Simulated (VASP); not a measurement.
## Ti9Si: single point with PBE

Ti9Si, a slab with vacuum:

```xyz
10
Lattice="4.5793 0.0000 0.0000 -2.2897 4.8732 0.0000 0.0000 0.0000 20.8008" Properties=species:S:1:pos:R:3 pbc="T T T"
Ti    2.2897    0.2529    4.0000
Ti    2.2897    3.2274    4.3841
Ti    0.0000    1.3287    4.7682
Ti    0.0000    3.4804    6.3047
Ti    2.2897    1.5991    6.6428
Ti    2.2900    4.5775    7.0271
Ti   -0.0013    1.8598    8.5597
Ti    2.2889    0.0125    8.8499
Ti    2.2891    2.9509    9.3008
Si    0.5719    6.6058   11.1409
```

- Program: VASP 6.6.1
- Task: single point
- Functional: PBE
- Potentials or basis: VASP PAW PBE potentials, release 64 (Ti_sv, Si)
- Cutoff: 520 eV
- k mesh: 7 × 6 × 1
- Occupations: gaussian, width 0.1 eV
- Spin: no spin polarisation
- Dipole correction: yes
- Further INCAR settings: ALGO = Normal; EDIFF = 1e-06; NBANDS = 67

```
Largest force          : 2.070 eV/Å
Band gap on the k mesh : zero (bands 56 and 57 overlap by 0.03 eV)
```

Forces in eV/Å, atoms in the order of the input:
```
Ti   0.032  0.038  0.067
Ti   0.009 -0.264  0.457
Ti  -0.061  0.111 -0.147
Ti   0.025  0.231 -0.500
Ti   0.086  0.001 -0.222
Ti  -0.006 -0.209 -0.016
Ti  -0.392 -0.371  0.857
Ti   0.101  0.495  0.869
Ti  -0.548  1.436 -1.386
Si   0.753 -1.467  0.021
```

Levels at points of the mesh, in eV from the Fermi level:
```tsv
k point	band 52	band 53	band 54	band 55	band 56	band 57	band 58	band 59	band 60	band 61
(0.00, 0.00, 0.00)	-0.58	-0.47	-0.11	-0.08	0.01	0.09	0.35	0.40	0.58	0.64
(0.00, 0.50, 0.00)	-0.71	-0.59	-0.37	-0.24	-0.15	-0.01	0.14	0.50	0.58	0.75
```

Wall time 23 min on 1 thread of AMD EPYC 9R45 96-Core Processor (Zen 5), with other jobs on the host, peak memory 0.76 GiB.
